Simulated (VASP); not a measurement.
# Mo (Im-3m) in VASP: single point with PBEsol

Aim: the single point of Mo with PBEsol.

All numbers are computed with VASP 6.6.1; they aren't measurements. Logs are shortened: lines on timing, memory, paths and dates and some standing lists are left out, and cuts for length are marked.

### 1 The cell of the first run

It takes space group Im-3m (No. 229, cubic). The conventional cell has a = 3.129 Å, b = 3.129 Å, c = 3.129 Å, α = 90.00°, β = 90.00°, γ = 90.00°. Within 3.6 Å of Mo (site symmetry m-3m) lie 14 Mo at 2.71 to 3.13 Å.

### 2 Single point, PBEsol

INCAR

```
ALGO = Normal ; EDIFF = 1E-6
ENCUT = 500 ; GGA = PS
GGA_COMPAT = F ; ISIF = 2
ISMEAR = 0 ; LASPH = T
LCHARG = T ; LELF = T
LREAL = F ; LVHAR = T
LWAVE = F ; NBANDS = 13
NELM = 120 ; PREC = Accurate
SIGMA = 0.1
```

KPOINTS

```
k-points
0
Gamma
  18 18 18
```

POSCAR

```
Mo
1.0
   -1.5647222836      1.5647222836      1.5647222836
    1.5647222836     -1.5647222836      1.5647222836
    1.5647222836      1.5647222836     -1.5647222836
Mo
1
Direct
    0.0000000000      0.0000000000      0.0000000000
```

Potentials or basis: VASP PAW PBE potentials, release 64 (Mo_sv).

The run is started by

```sh
$ cat potpaw_PBE.64/Mo_sv/POTCAR > POTCAR
$ mpirun -np 1 vasp_std > vasp.out
```

OUTCAR:

```text
EDIFF = 1E-6
   ENCUT = 500
   GGA = PS
   ISIF = 2
   ISMEAR = 0
   LASPH = T
   LREAL = F
   NELM = 120
   PREC = Accurate

 ion  position               nearest neighbor table
   1  0.000  0.000  0.000-

  LATTYP: Found a body centered cubic cell.
 ALAT       =     3.1294445672

  Lattice vectors:

 A1 = (  -1.5647222836,   1.5647222836,   1.5647222836)
 A2 = (   1.5647222836,  -1.5647222836,   1.5647222836)
 A3 = (   1.5647222836,   1.5647222836,  -1.5647222836)

Analysis of symmetry for initial positions (statically):
=====================================================================
 Subroutine PRICEL returns:
 Original cell was already a primitive cell.

 Routine SETGRP: Setting up the symmetry group for a
 body centered cubic supercell.

 Subroutine GETGRP returns: Found 48 space group operations
 (whereof 48 operations were pure point group operations)
 out of a pool of 48 trial point group operations.

The static configuration has the point symmetry O_h .

Analysis of symmetry for dynamics (positions and initial velocities):
=====================================================================
 Subroutine PRICEL returns:
 Original cell was already a primitive cell.

 Routine SETGRP: Setting up the symmetry group for a
 body centered cubic supercell.

 Subroutine GETGRP returns: Found 48 space group operations
 (whereof 48 operations were pure point group operations)
 out of a pool of 48 trial point group operations.

The dynamic configuration has the point symmetry O_h .

 Subroutine INISYM returns: Found 48 space group operations
 (whereof 48 operations are pure point group operations),
 and found     1 'primitive' translations

----------------------------------------------------------------------------------------

                                     Primitive cell

  volume of cell :      15.3240

  direct lattice vectors                    reciprocal lattice vectors
    -1.564722284  1.564722284  1.564722284     0.000000000  0.319545523  0.319545523
     1.564722284 -1.564722284  1.564722284     0.319545523  0.000000000  0.319545523
     1.564722284  1.564722284 -1.564722284     0.319545523  0.319545523  0.000000000

  length of vectors
     2.710178495  2.710178495  2.710178495     0.451905612  0.451905612  0.451905612

  position of ions in fractional coordinates (direct lattice)
     0.000000000  0.000000000  0.000000000

  ion indices of the primitive-cell ions
   primitive index   ion index
                 1           1

----------------------------------------------------------------------------------------

 KPOINTS: k-points

Automatic generation of k-mesh.
 Grid dimensions read from file:
 generate k-points for:   18   18   18

 Generating k-lattice:

  Cartesian coordinates                     Fractional coordinates (reciprocal lattice)
     0.000000000  0.017752529  0.017752529     0.055555556  0.000000000  0.000000000
     0.017752529  0.000000000  0.017752529     0.000000000  0.055555556  0.000000000
     0.017752529  0.017752529  0.000000000     0.000000000  0.000000000  0.055555556

  Length of vectors
     0.025105867  0.025105867  0.025105867

  Shift w.r.t. Gamma in fractional coordinates (k-lattice)
     0.000000000  0.000000000  0.000000000

 Subroutine IBZKPT returns following result:
 ===========================================

 Found    195 irreducible k-points:

 Following reciprocal coordinates:
            Coordinates               Weight
  0.000000  0.000000  0.000000      1.000000
  0.055556  0.000000  0.000000     12.000000
  0.111111  0.000000  0.000000     12.000000
  0.166667  0.000000  0.000000     12.000000
  0.222222  0.000000  0.000000     12.000000
  0.277778  0.000000  0.000000     12.000000
[... 16 lines left out ...]
  0.333333  0.111111  0.000000     48.000000
  0.388889  0.111111 -0.000000     48.000000
 [... further k-points ...]
   k-points           NKPTS =    195   k-points in BZ     NKDIM =    195   number of bands    NBANDS=     13
   number of dos      NEDOS =    301   number of ions     NIONS =      1
   total plane-waves  NPLWV =   8000
   dimension x,y,z NGX =    20 NGY =   20 NGZ =   20
   dimension x,y,z NGXF=    40 NGYF=   40 NGZF=   40
   ions per type =               1
   NGX,Y,Z   is equivalent  to a cutoff of  12.27, 12.27, 12.27 a.u.
   NGXF,Y,Z  is equivalent  to a cutoff of  24.54, 24.54, 24.54 a.u.
 SYSTEM =  unknown system
   PREC   = accura    normal or accurate (medium, high low for compatibility)
   ISTART =      0    job   : 0-new  1-cont  2-samecut
   ICHARG =      2    charge: 1-file 2-atom 10-const
   ISPIN  =      1    spin polarized calculation?
   LNONCOLLINEAR =      F non collinear calculations
   LSORBIT =      F    spin-orbit coupling
   LASPH  =      T    aspherical Exc in radial PAW
   ENCUT  =  500.0 eV  36.75 Ry    6.06 a.u.   4.94  4.94  4.94*2*pi/ulx,y,z
   NELM   =    120;   NELMIN=  2; NELMDL= -5     # of ELM steps
   EDIFF  = 0.1E-05   stopping-criterion for ELM
   LREAL  =      F    real-space projection
[... 7 lines left out ...]
   TEBEG  =    0.0;   TEEND  =   0.0 temperature during run
   PSTRESS=    0.0 pullay stress
   NELECT =      14.0000    total number of electrons
   NUPDOWN=      -1.0000    fix difference up-down
   EMIN   =  10.00;   EMAX   =-10.00  energy-range for DOS
   EFERMI =   0.00;   METHOD = LEGACY
   ISMEAR =     0;   SIGMA  =   0.10  broadening in eV -4-tet -1-fermi 0-gaus
   EFERMI_NEDOS =   21; number of points for ismear=-14 and -15
   IALGO  =     38    algorithm
   IMIX   =      4    mixing-type and parameters
     AMIX     =   0.40;   BMIX     =  1.00
     AMIX_MAG =   1.60;   BMIX_MAG =  1.00
  volume/ion in A,a.u.               =      15.32       103.41
  Fermi-wavevector in a.u.,A,eV,Ry     =   1.588523  3.001874 34.333025  2.523406
  Thomas-Fermi vector in A             =   2.687514
   LORBIT       =      0    0 simple, 1 ext, 2 COOP (PROOUT), +10 PAW based schemes
   GGA     = PS    functional components
   LHFCALC =     F    Hartree Fock is set to
   AEXX    =    0.0000 exact exchange contribution
   IVDW    =     0    specifies the selected vdW correction
   LEPSILON=     F    determine dielectric tensor
   LRPA    =     F    only Hartree local field effects (RPA)
 non-spin polarized calculation
 Gauss-broadening in eV      SIGMA  =   0.10
  energy-cutoff  :      500.00
  volume of cell :       15.32
 maximum number of plane-waves:       402
   NGX =  9   NGY =  9   NGZ =  9

 number of electron      13.9999998 magnetization

 Free energy of the ion-electron system (eV)
  ---------------------------------------------------
  ext. energy  EPLUGINS =         0.00000000
  ---------------------------------------------------
  free energy    TOTEN  =       -11.77797451 eV

  energy without entropy =      -11.77566004  energy(sigma->0) =      -11.77681727

 E-fermi :  12.8065     XC(G=0): -13.6413

 val. band max:       12.8051700520   @ k =  -0.3889   0.4444   0.2778
 cond. band min:      12.8108147806   @ k =   0.3889   0.1111  -0.0000
 fundamental gap:      0.0056447285
 Fermi energy:        12.8065460116

 k-point     1 :       0.0000    0.0000    0.0000
  band No.  band energies     occupation
      1     -48.4096      2.00000
      2     -21.6491      2.00000
      3     -21.6491      2.00000
      4     -21.6491      2.00000
      5       5.4369      2.00000
      6      11.3817      2.00000
      7      11.3817      2.00000
      8      11.3817      2.00000
      9      14.4709      0.00000
     10      14.4709      0.00000
     11      27.6242      0.00000
     12      27.6242      0.00000
     13      27.6242      0.00000

 k-point     2 :       0.0556    0.0000    0.0000
  band No.  band energies     occupation
      1     -48.4011      2.00000
      2     -21.6978      2.00000
      3     -21.6640      2.00000
      4     -21.6495      2.00000
      5       5.5777      2.00000
      6      11.3012      2.00000
      7      11.3687      2.00000
      8      11.5140      2.00000
      9      14.3496      0.00000
     10      14.4726      0.00000
     11      27.7327      0.00000
     12      27.8616      0.00000
     13      27.9138      0.00000

 k-point     3 :       0.1111    0.0000    0.0000
  band No.  band energies     occupation
      1     -48.3765      2.00000
      2     -21.8367      2.00000
      3     -21.7068      2.00000
      4     -21.6506      2.00000
      5       5.9788      2.00000
      6      11.0777      2.00000
      7      11.3113      2.00000
      8      11.9055      2.00000
      9      14.0838      0.00000
     10      14.4834      0.00000
     11      27.9952      0.00000
     12      28.5535      0.00000
     13      28.6387      0.00000
[... 305 lines left out ...]
 k-point    23 :       0.3333    0.1111    0.0000
  band No.  band energies     occupation
      1     -48.1446      2.00000
      2     -22.9538      2.00000
      3     -22.1187      2.00000
      4     -21.7255      2.00000
      5       7.8865      2.00000
      6       9.5741      2.00000
      7      12.1654      2.00000
      8      14.2628      0.00000
      9      15.2997      0.00000
     10      17.4496      0.00000
     11      25.6288      0.00000
     12      26.4129      0.00000
     13      30.9508      0.00000

 k-point    24 :       0.3889    0.1111   -0.0000
  band No.  band energies     occupation
      1     -48.1205      2.00000
      2     -23.0579      2.00000
      3     -22.1684      2.00000
      4     -21.7277      2.00000
      5       7.7407      2.00000
      6       9.4439      2.00000
      7      12.8108      0.95186
      8      14.3871      0.00000
      9      15.5650      0.00000
     10      18.3524      0.00000
     11      24.7500      0.00000
     12      25.6532      0.00000
     13      30.0105      0.00000

 [... further k-points ...]

------------------------ aborting loop because EDIFF is reached ----------------------------------------

  FORCE on cell =-STRESS in cart. coord.  units (eV):
  Direction    XX          YY          ZZ          XY          YZ          ZX
  --------------------------------------------------------------------------------------
  -------------------------------------------------------------------------------------
  Total        0.0521197      0.0521197      0.0521197      0.0000000      0.0000000     -0.0000000
  in kB        5.4492958      5.4492958      5.4492958      0.0000000      0.0000000     -0.0000000
  external PRESSURE =       5.4492958 kB  Pullay stress =       0.0000000 kB

 VOLUME and BASIS-vectors are now :
 -----------------------------------------------------------------------------
  energy-cutoff  :      500.00
  volume of cell :       15.32
      direct lattice vectors                 reciprocal lattice vectors
    -1.564722284  1.564722284  1.564722284     0.000000000  0.319545523  0.319545523
     1.564722284 -1.564722284  1.564722284     0.319545523  0.000000000  0.319545523
     1.564722284  1.564722284 -1.564722284     0.319545523  0.319545523  0.000000000

 POSITION                                       TOTAL-FORCE (eV/Angst)
 -----------------------------------------------------------------------------------
      0.00000      0.00000      0.00000        -0.000000      0.000000     -0.000000
 -----------------------------------------------------------------------------------
    total drift:                                0.000000     -0.000000      0.000000

  FREE ENERGIE OF THE ION-ELECTRON SYSTEM (eV)
  ---------------------------------------------------
  free  energy   TOTEN  =       -11.7779745088 eV

  energy  without entropy=      -11.7756600409  energy(sigma->0) =      -11.77681727
```

Run time: 15 s. Hardware: 1 thread of Intel Xeon Platinum 8375C at 2.90GHz (Ice Lake), shared host; peak memory 0.15 GiB.

What came out:

```
Free energy            : -11.7780 eV
Pressure               : 0.5 GPa
Band gap on the k mesh : zero (bands 7 and 8 overlap by 5.53 eV)
```

Caveat: the PAW data sets were made with another functional, which shifts forces and pressure a little.
